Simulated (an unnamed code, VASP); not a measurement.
**One calculation of TaN, two programs**

INCAR

```
SYSTEM = TaN
PREC     = Accurate       ! precision mode
ENCUT    = 520            ! plane-wave cutoff, eV
EDIFF    = 1E-6           ! SCF threshold, eV
ISMEAR   = 0              ! smearing method
SIGMA    = 0.15           ! smearing width, eV
LREAL    = .False.        ! projectors in reciprocal space
LASPH    = .True.         ! aspherical terms in the spheres
NELM     = 80             ! most SCF steps
ALGO     = Normal         ! electronic algorithm
ISIF     = 2              ! what is computed and relaxed
LWAVE    = .False.        ! write WAVECAR
LCHARG   = .False.        ! write CHGCAR
GGA      = PS             ! functional
NBANDS   = 24             ! bands
```

The input KPOINTS:

```
regular mesh
0
Gamma
  14 14 10
  0 0 0
```

POSCAR

```
TaN
1.0
    0.0000000000     -2.1874436362     -2.1874436362
    0.0000000000      2.1874436362     -2.1874436362
    4.3748872723      0.0000000000      0.0000000000
Ta N
2 2
Direct
    0.5474335804      0.4525664196     -0.0139207852
   -0.0474335804      0.0474335804      0.5139207852
    0.4478843715      0.5521156285      0.4701706600
    0.0521156285     -0.0521156285      0.0298293400
```

Input for the unnamed code:

```yaml
crystal:
  lattice:
    - [0.0, -2.1874436362, -2.1874436362]
    - [0.0, 2.1874436362, -2.1874436362]
    - [4.3748872723, 0.0, 0.0]
  atoms:
    - { symbol: Ta, position: [0.5474335804, 0.4525664196, -0.0139207852] }
    - { symbol: Ta, position: [-0.0474335804, 0.0474335804, 0.5139207852] }
    - { symbol: "N", position: [0.4478843715, 0.5521156285, 0.47017066] }
    - { symbol: "N", position: [0.0521156285, -0.0521156285, 0.02982934] }
basis:
  ecutwfc: 520.0
kpoints:
  mp_grid: { grid: [14, 14, 10] }
hamiltonian:
  xc: pbesol
  pseudopotentials: { kind: paw, paw: { folder: soft_1 } }
scf:
  occupations: { method: gaussian, width: 0.15 }
output:
  forces: true
  stress: true
  eigenvalues: true
```

Change from the starting cell: mode 1 frozen in at -0.131 Å and mode 2 at -0.228 Å (largest displacements).

Alike in both runs: task single point; functional PBEsol; k mesh 14 × 14 × 10; occupations gaussian, width 0.15 eV; no spin polarisation.

|  | VASP | unnamed code |
| --- | --- | --- |
| version | VASP 6.6.1 | unnamed code |
| potentials or method | VASP PAW PBE potentials, release 64 (Ta_pv, N) | scalar-relativistic, plane waves, PAW |
| plane-wave cutoff (eV) | 520 | 520 |
| valence electrons in the cell | 32 | 36 |

VASP gave:

| Quantity | Value |
| --- | --- |
| gap on the k mesh at the Fermi level (eV) | none |
| pressure (GPa) | 2.5 |
| traceless stress, the component that is largest in VASP (GPa) | -9.39 |
| rms of the force components (eV/Å) | 0.731 |

Which values does the unnamed code return?

gap on the k mesh at the Fermi level (eV): none; pressure (GPa): 1.4; traceless stress, the component that is largest in VASP (GPa): -9.28; rms of the force components (eV/Å): 0.735.

VASP's potentials were made for PBE, not for PBEsol, and the unnamed code warns of the same on its side. Atom by atom the forces differ by 0.013 eV/Å (rms over components). A gap of «none» marks a metal or a gap that the smearing closes. VASP's potentials hold 32 valence electrons a cell and the unnamed code's 36, so a difference there can come from the potentials and not from the codes.

Spin-orbit coupling is off throughout.

Time and hardware:

|  | unnamed code | VASP |
| --- | --- | --- |
| wall time | 34 s | not given |
| run on | 2 threads | 1 core |
| processor | Intel Xeon at 2.5 GHz (Skylake/Cascade Lake) | Intel Xeon 8259CL |
| launch command | `dft run input.yaml --threads 2 --pin off --max-ram 4096MiB --backend cpu --events-out ev --progress --plain --runs-dir out` | `mpirun -np 1 vasp_std > vasp.out` |

Each run was timed once on a host shared with other jobs, which can slow it. A time includes anything else that the run computed. The unnamed code was a development build.
